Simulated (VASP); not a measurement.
# TaS2 (m.a) in VASP: single point with PBE+D3(BJ)

Aim: the single point of TaS2 (m.a) with PBE+D3(BJ).

Program: VASP 6.6.1. These are calculated values, not measurements. Logs are shortened: lines on timing, memory, paths and dates and some standing lists are left out, and cuts for length are marked.

## Step 1: The cell of the first run

The cell holds a slab with vacuum, 3 atoms: a = 3.302 Å, b = 3.302 Å, c = 25.920 Å, α = 90.00°, β = 90.00°, γ = 120.00°.

## Step 2: Single point, PBE+D3(BJ)

File INCAR:

```
  PREC = Accurate
  ENCUT = 400
  EDIFF = 1E-6
  ISMEAR = 0
  SIGMA = 0.04
  LREAL = False
  LASPH = True
  NELM = 120
  ALGO = Normal
  ISIF = 2
  LWAVE = False
  LCHARG = False
  LDIPOL = True
  IDIPOL = 3
  DIPOL = 0.5 0.5 0.364
  GGA = PE
  IVDW = 12
  NBANDS = 18
  GGA_COMPAT = False
  NELMDL = -8
```

File KPOINTS:

```
Automatic mesh
0
Gamma
  12 12 1
```

File POSCAR:

```
TaS2
1.0
    3.3015180130      0.0000000000      0.0000000000
   -1.6507590065      2.8591984703      0.0000000000
    0.0000000000      0.0000000000     25.9200000000
S Ta
2 1
Direct
    0.6666666667      0.3333333333      0.3034243534
    0.6666666667      0.3333333333      0.4243641033
    0.3333333333      0.6666666667      0.3639935383
```

Potentials or basis: VASP PAW PBE potentials, release 64 (S, Ta_pv).

Run with:

```console
$ cat potpaw_PBE.64/S/POTCAR potpaw_PBE.64/Ta_pv/POTCAR > POTCAR
$ mpirun -np 1 vasp_std > vasp.out
```

OUTCAR:

```text
PREC = Accurate
   ENCUT = 400
   EDIFF = 1E-6
   ISMEAR = 0
   LREAL = False
   LASPH = True
   NELM = 120
   ISIF = 2
   GGA = PE
   IVDW = 12
   NELMDL = -8
 IVDW          = 12

 ion  position               nearest neighbor table
   1  0.667  0.333  0.303-   3 2.47   3 2.47   3 2.47
   2  0.667  0.333  0.424-   3 2.47   3 2.47   3 2.47
   3  0.333  0.667  0.364-   2 2.47   2 2.47   2 2.47   1 2.47   1 2.47   1 2.47

  LATTYP: Found a hexagonal cell.
 ALAT       =     3.3015180130
 C/A-ratio  =     7.8509339940

  Lattice vectors:

 A1 = (   3.3015180130,   0.0000000000,   0.0000000000)
 A2 = (  -1.6507590065,   2.8591984703,   0.0000000000)
 A3 = (   0.0000000000,   0.0000000000,  25.9200000000)

Analysis of symmetry for initial positions (statically):
=====================================================================
 Subroutine PRICEL returns:
 Original cell was already a primitive cell.

 Routine SETGRP: Setting up the symmetry group for a
 hexagonal supercell.

 Subroutine GETGRP returns: Found  6 space group operations
 (whereof  6 operations were pure point group operations)
 out of a pool of 24 trial point group operations.

The static configuration has the point symmetry C_3v.

Analysis of symmetry for dynamics (positions and initial velocities):
=====================================================================
 Subroutine PRICEL returns:
 Original cell was already a primitive cell.

 Routine SETGRP: Setting up the symmetry group for a
 hexagonal supercell.

 Subroutine GETGRP returns: Found  6 space group operations
 (whereof  6 operations were pure point group operations)
 out of a pool of 24 trial point group operations.

The dynamic configuration has the point symmetry C_3v.

 Subroutine INISYM returns: Found  6 space group operations
 (whereof  6 operations are pure point group operations),
 and found     1 'primitive' translations

----------------------------------------------------------------------------------------

                                     Primitive cell

  volume of cell :     244.6769

  direct lattice vectors                    reciprocal lattice vectors
     3.301518013  0.000000000  0.000000000     0.302890972  0.174874184  0.000000000
    -1.650759006  2.859198470  0.000000000     0.000000000  0.349748368  0.000000000
     0.000000000  0.000000000 25.920000000     0.000000000  0.000000000  0.038580247

  length of vectors
     3.301518013  3.301518013 25.920000000     0.349748368  0.349748368  0.038580247

  position of ions in fractional coordinates (direct lattice)
     0.666666667  0.333333333  0.303424353
     0.666666667  0.333333333  0.424364103
     0.333333333  0.666666667  0.363993538

  ion indices of the primitive-cell ions
   primitive index   ion index
                 1           1
                 2           2
                 3           3

----------------------------------------------------------------------------------------

 KPOINTS: Automatic mesh

Automatic generation of k-mesh.
 Grid dimensions read from file:
 generate k-points for:   12   12    1

 Generating k-lattice:

  Cartesian coordinates                     Fractional coordinates (reciprocal lattice)
     0.025240914  0.014572849  0.000000000     0.083333333  0.000000000  0.000000000
     0.000000000  0.029145697  0.000000000     0.000000000  0.083333333  0.000000000
     0.000000000  0.000000000  0.038580247     0.000000000  0.000000000  1.000000000

  Length of vectors
     0.029145697  0.029145697  0.038580247

  Shift w.r.t. Gamma in fractional coordinates (k-lattice)
     0.000000000  0.000000000  0.000000000

 Subroutine IBZKPT returns following result:
 ===========================================

 Found     19 irreducible k-points:

 Following reciprocal coordinates:
            Coordinates               Weight
  0.000000  0.000000  0.000000      1.000000
  0.083333 -0.000000  0.000000      6.000000
  0.166667 -0.000000  0.000000      6.000000
  0.250000  0.000000  0.000000      6.000000
  0.333333 -0.000000  0.000000      6.000000
  0.416667 -0.000000  0.000000      6.000000
[... 11 lines left out ...]
  0.333333  0.250000  0.000000     12.000000
  0.333333  0.333333  0.000000      2.000000
   k-points           NKPTS =     19   k-points in BZ     NKDIM =     19   number of bands    NBANDS=     18
   number of dos      NEDOS =    301   number of ions     NIONS =      3
   total plane-waves  NPLWV = 103680
   dimension x,y,z NGX =    24 NGY =   24 NGZ =  180
   dimension x,y,z NGXF=    48 NGYF=   48 NGZF=  360
   ions per type =               2   1
   NGX,Y,Z   is equivalent  to a cutoff of  12.09, 12.09, 11.54 a.u.
   NGXF,Y,Z  is equivalent  to a cutoff of  24.17, 24.17, 23.09 a.u.
 SYSTEM =  unknown system
   PREC   = accura    normal or accurate (medium, high low for compatibility)
   ISTART =      0    job   : 0-new  1-cont  2-samecut
   ICHARG =      2    charge: 1-file 2-atom 10-const
   ISPIN  =      1    spin polarized calculation?
   LNONCOLLINEAR =      F non collinear calculations
   LSORBIT =      F    spin-orbit coupling
   LASPH  =      T    aspherical Exc in radial PAW
   ENCUT  =  400.0 eV  29.40 Ry    5.42 a.u.   5.38  5.38 42.27*2*pi/ulx,y,z
   NELM   =    120;   NELMIN=  2; NELMDL= -8     # of ELM steps
   EDIFF  = 0.1E-05   stopping-criterion for ELM
   LREAL  =      F    real-space projection
   EDIFFG = 0.1E-04   stopping-criterion for IOM
   NSW    =      0    number of steps for IOM
   IBRION =     -1    ionic relax: 0-MD 1-quasi-New 2-CG
   NFREE  =      0    steps in history (QN), initial steepest desc. (CG)
   ISIF   =      2    stress and relaxation
   ISYM   =      2    0-nonsym 1-usesym 2-fastsym
   POTIM  = 0.5000    time-step for ionic-motion
   TEBEG  =    0.0;   TEEND  =   0.0 temperature during run
   PSTRESS=    0.0 pullay stress
   NELECT =      23.0000    total number of electrons
   NUPDOWN=      -1.0000    fix difference up-down
   EMIN   =  10.00;   EMAX   =-10.00  energy-range for DOS
   EFERMI =   0.00;   METHOD = LEGACY
   ISMEAR =     0;   SIGMA  =   0.04  broadening in eV -4-tet -1-fermi 0-gaus
   EFERMI_NEDOS =   21; number of points for ismear=-14 and -15
   IALGO  =     38    algorithm
   IMIX   =      4    mixing-type and parameters
     AMIX     =   0.40;   BMIX     =  1.00
     AMIX_MAG =   1.60;   BMIX_MAG =  1.00
  volume/ion in A,a.u.               =      81.56       550.39
  Fermi-wavevector in a.u.,A,eV,Ry     =   0.744366  1.406648  7.538724  0.554081
  Thomas-Fermi vector in A             =   1.839700
   LORBIT       =      0    0 simple, 1 ext, 2 COOP (PROOUT), +10 PAW based schemes
   GGA     = PE    functional components
   LHFCALC =     F    Hartree Fock is set to
   AEXX    =    0.0000 exact exchange contribution
   IVDW    =    12    specifies the selected vdW correction
   LEPSILON=     F    determine dielectric tensor
   LRPA    =     F    only Hartree local field effects (RPA)
 non-spin polarized calculation
 Gauss-broadening in eV      SIGMA  =   0.04
  energy-cutoff  :      400.00
  volume of cell :      244.68
 maximum number of plane-waves:      4525
 NGX is ok and might be reduce to    24
   NGX = 11   NGY = 11   NGZ = 85

 number of electron      22.9999994 magnetization

 dipolmoment           0.000000      0.000000     -0.000628 electrons x Angstroem

 Free energy of the ion-electron system (eV)
  ---------------------------------------------------
  ext. energy  EPLUGINS =         0.00000000
  ---------------------------------------------------
  free energy    TOTEN  =       -23.20266851 eV

  energy without entropy =      -23.20136773  energy(sigma->0) =      -23.20201812

 E-fermi :  -3.3845     XC(G=0):  -2.8694

 val. band max:       -3.4387159413   @ k =   0.1667   0.1667   0.0000
 cond. band min:      -3.3838941780   @ k =   0.2500   0.0000   0.0000
 fundamental gap:      0.0548217634
 Fermi energy:        -3.3844896967

 k-point     1 :       0.0000    0.0000    0.0000
  band No.  band energies     occupation
      1     -37.8654      2.00000
      2     -37.7385      2.00000
      3     -37.7385      2.00000
      4     -17.4714      2.00000
      5     -15.8996      2.00000
      6      -9.0430      2.00000
[... 10 lines left out ...]
     17       1.3963      0.00000
     18       2.2063      0.00000

 k-point     2 :       0.0833   -0.0000    0.0000
  band No.  band energies     occupation
      1     -37.8612      2.00000
      2     -37.7611      2.00000
      3     -37.7436      2.00000
      4     -17.3699      2.00000
      5     -15.8687      2.00000
      6      -8.9195      2.00000
[... 10 lines left out ...]
     17       1.8296      0.00000
     18       2.3377      0.00000

 k-point     3 :       0.1667   -0.0000    0.0000
  band No.  band energies     occupation
      1     -37.8495      2.00000
      2     -37.8225      2.00000
      3     -37.7577      2.00000
      4     -17.0827      2.00000
      5     -15.7812      2.00000
      6      -8.5841      2.00000
[... 10 lines left out ...]
     17       2.5254      0.00000
     18       2.7115      0.00000

 k-point     4 :       0.2500    0.0000    0.0000
  band No.  band energies     occupation
      1     -37.9051      2.00000
      2     -37.8336      2.00000
      3     -37.7769      2.00000
      4     -16.6623      2.00000
      5     -15.6540      2.00000
      6      -8.2321      2.00000
[... 10 lines left out ...]
     17       3.0898      0.00000
     18       3.2889      0.00000

 k-point     5 :       0.3333   -0.0000    0.0000
  band No.  band energies     occupation
      1     -37.9864      2.00000
      2     -37.8176      2.00000
      3     -37.7960      2.00000
      4     -16.1978      2.00000
      5     -15.5162      2.00000
      6      -8.5287      2.00000
[... 10 lines left out ...]
     17       3.3835      0.00000
     18       3.9688      0.00000

 k-point     6 :       0.4167   -0.0000    0.0000
  band No.  band energies     occupation
      1     -38.0450      2.00000
      2     -37.8099      2.00000
      3     -37.8058      2.00000
      4     -15.8181      2.00000
      5     -15.4072      2.00000
      6      -8.9925      2.00000
[... 10 lines left out ...]
     17       2.6333      0.00000
     18       4.3764      0.00000

 k-point     7 :       0.5000    0.0000    0.0000
  band No.  band energies     occupation
      1     -38.0664      2.00000
      2     -37.8150      2.00000
      3     -37.8015      2.00000
      4     -15.6679      2.00000
      5     -15.3652      2.00000
      6      -9.1748      2.00000
[... 10 lines left out ...]
     17       2.0673      0.00000
     18       4.5937      0.00000

 k-point     8 :       0.0833    0.0833    0.0000
  band No.  band energies     occupation
      1     -37.8532      2.00000
      2     -37.8020      2.00000
      3     -37.7544      2.00000
      4     -17.1754      2.00000
      5     -15.8094      2.00000
      6      -8.6871      2.00000
[... 10 lines left out ...]
     17       2.3724      0.00000
     18       2.5903      0.00000
[... 124 lines left out ...]
     17       3.9642      0.00000
     18       4.3755      0.00000

 k-point    15 :       0.3333    0.1667    0.0000
  band No.  band energies     occupation
      1     -38.0256      2.00000
      2     -37.8574      2.00000
      3     -37.8015      2.00000
      4     -15.6825      2.00000
      5     -15.3507      2.00000
      6      -8.6769      2.00000
[... 10 lines left out ...]
     17       3.2274      0.00000
     18       4.8759      0.00000

 k-point    16 :       0.4167    0.1667    0.0000
  band No.  band energies     occupation
      1     -38.0398      2.00000
      2     -37.8663      2.00000
      3     -37.7978      2.00000
      4     -15.5511      2.00000
      5     -15.3105      2.00000
      6      -8.7899      2.00000
[... 10 lines left out ...]
     17       2.7212      0.00000
     18       5.3212      0.00000

 k-point    17 :       0.2500    0.2500    0.0000
  band No.  band energies     occupation
      1     -38.0063      2.00000
      2     -37.8773      2.00000
      3     -37.8016      2.00000
      4     -15.6873      2.00000
      5     -15.3459      2.00000
      6      -8.4389      2.00000
[... 10 lines left out ...]
     17       3.8019      0.00000
     18       4.7532      0.00000

 k-point    18 :       0.3333    0.2500    0.0000
  band No.  band energies     occupation
      1     -38.0104      2.00000
      2     -37.9100      2.00000
      3     -37.7957      2.00000
      4     -15.4836      2.00000
      5     -15.2773      2.00000
      6      -8.3965      2.00000
[... 10 lines left out ...]
     17       3.3821      0.00000
     18       4.5929      0.00000

 k-point    19 :       0.3333    0.3333    0.0000
  band No.  band energies     occupation
      1     -37.9859      2.00000
      2     -37.9481      2.00000
      3     -37.7935      2.00000
      4     -15.4097      2.00000
      5     -15.2482      2.00000
      6      -8.4002      2.00000
[... 10 lines left out ...]
     17       3.7051      0.00000
     18       3.9548      0.00000

------------------------ aborting loop because EDIFF is reached ----------------------------------------

 vacuum level on the upper side and lower side of the slab       (xc-potential included)        -0.015        -0.003

 Edisp (eV)   -0.87125

 E8    (eV) :    -0.3973

  FORCE on cell =-STRESS in cart. coord.  units (eV):
  Direction    XX          YY          ZZ          XY          YZ          ZX
  --------------------------------------------------------------------------------------
  -------------------------------------------------------------------------------------
  Total       0.32350     0.32350     0.19752     0.00000     0.00000     0.00000
  in kB       2.11830     2.11830     1.29336     0.00000     0.00000     0.00000
  external pressure =        1.84 kB  Pullay stress =        0.00 kB

 VOLUME and BASIS-vectors are now :
 -----------------------------------------------------------------------------
  energy-cutoff  :      400.00
  volume of cell :      244.68
      direct lattice vectors                 reciprocal lattice vectors
     3.301518013  0.000000000  0.000000000     0.302890972  0.174874184  0.000000000
    -1.650759006  2.859198470  0.000000000     0.000000000  0.349748368  0.000000000
     0.000000000  0.000000000 25.920000000     0.000000000  0.000000000  0.038580247

 POSITION                                       TOTAL-FORCE (eV/Angst)
 -----------------------------------------------------------------------------------
      1.65076      0.95307      7.86476        -0.000000      0.000000     -0.040363
      1.65076      0.95307     10.99952         0.000000      0.000000      0.102190
     -0.00000      1.90613      9.43471        -0.000000      0.000000     -0.061828
 -----------------------------------------------------------------------------------
    total drift:                               -0.000000      0.000000     -0.000032

  FREE ENERGIE OF THE ION-ELECTRON SYSTEM (eV)
  ---------------------------------------------------
  free  energy   TOTEN  =       -24.0739160445 eV

  energy  without entropy=      -24.0726152593  energy(sigma->0) =      -24.07326565

 vacuum level on the upper side and lower side of the slab         2.485         2.497
```

Run time: 76 s. Hardware: 1 thread of Intel Xeon Platinum 8375C at 2.90GHz (Ice Lake), shared host; peak memory 0.33 GiB.

Results:

| Item | Value |
| --- | --- |
| Free energy | -24.0739 eV |
| Largest force | 0.102 eV/Å |
| Dispersion energy per atom | -0.290 eV |

Forces in eV/Å, atoms in the order of the input:
```
S    0.000  0.000 -0.040
S    0.000  0.000  0.102
Ta   0.000  0.000 -0.062
```

Levels at points of the mesh, in eV from the Fermi level:
```
           k point  band 8  band 9  band 10  band 11  band 12  band 13  band 14  band 15
(0.00, 0.00, 0.00)   -2.38   -1.61    -1.23    -1.23     0.97     3.35     3.35     3.42
(0.50, 0.00, 0.00)   -3.83   -2.88    -1.61    -1.18    -0.28     3.77     4.14     4.52
```

Caveat: spin-orbit coupling is left out, which moves the levels of the heavy elements.
